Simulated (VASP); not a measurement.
Input of a VASP 6.6.1 run:

File INCAR:

```
PREC = Accurate
ENCUT = 600
EDIFF = 1E-7
ISMEAR = 0
SIGMA = 0.1
LREAL = False
LASPH = True
NELM = 120
ALGO = Normal
ISIF = 3
LWAVE = False
LCHARG = False
GGA = PS
IBRION = 2
NSW = 80
EDIFFG = -0.05
PSTRESS = 1300.0
GGA_COMPAT = False
NELMIN = 4
```

File KPOINTS:

```
regular mesh
0
Gamma
  6 6 6
```

Contents of POSCAR:

```
MgO2
1.0
   -2.2358364300      2.2358364300      2.5899110000
    2.2358364300     -2.2358364300      2.5899110000
    2.2358364300      2.2358364300     -2.5899110000
Mg O
2 4
Direct
    0.2500000000      0.2500000000      0.0000000000
    0.7500000000      0.7500000000      0.0000000000
    0.1151000000      0.6151000000      0.7302000000
    0.6151000000      0.8849000000      0.5000000000
    0.8849000000      0.3849000000      0.2698000000
    0.3849000000      0.1151000000      0.5000000000
```

Potentials or basis: VASP PAW PBE potentials, release 64 (Mg, O).

Run with:

```sh
$ cat potpaw_PBE.64/Mg/POTCAR potpaw_PBE.64/O/POTCAR > POTCAR
$ mpirun -np 1 vasp_std > vasp.out
```

Predict the band gap on the k mesh.

3.98 eV (least direct gap 4.99 eV).

Estimate the relaxed volume.

5.88 Å³/atom.

Estimate the relaxed cell.

a = 3.600 Å, b = 3.600 Å, c = 3.600 Å, α = 113.99°, β = 113.99°, γ = 100.78°.

Predict the space group after relaxing (to 0.1 Å).

I4/mcm (No. 140).

Step by step:
```csv
step,energy change (eV),largest force (eV/Å),pressure (GPa),volume (Å³)
1,0.0000,0.8754,-0.80,51.79
2,108.8285,28.8538,2782.98,14.86
3,2.0843,4.7144,71.77,40.21
4,3.0764,5.4147,95.40,38.24
5,4.8889,6.4982,136.02,35.65
6,14.9744,6.8355,286.11,30.27
7,5.2491,0.4235,147.00,34.45
8,5.2298,0.5320,146.67,34.47
9,3.3134,0.3774,102.57,36.96
10,4.4706,0.1635,129.53,35.35
11,4.4849,0.1705,129.84,35.33
12,4.5367,0.2178,130.64,35.27
13,4.5071,0.0059,130.19,35.31
```

Caveat: the cell is relaxed towards a set pressure, so the run minimises the enthalpy, not the energy; the volume moved by over 15 % at a fixed basis, so the end points are rough; the PAW data sets were made with another functional, which shifts forces and pressure a little. A k mesh can miss the band edges.

The PBEsol cell relaxation behind this (6 atoms in its input) took 5.3 min of wall time on one MPI rank of Intel Xeon (Emerald Rapids). The host was shared with other jobs.
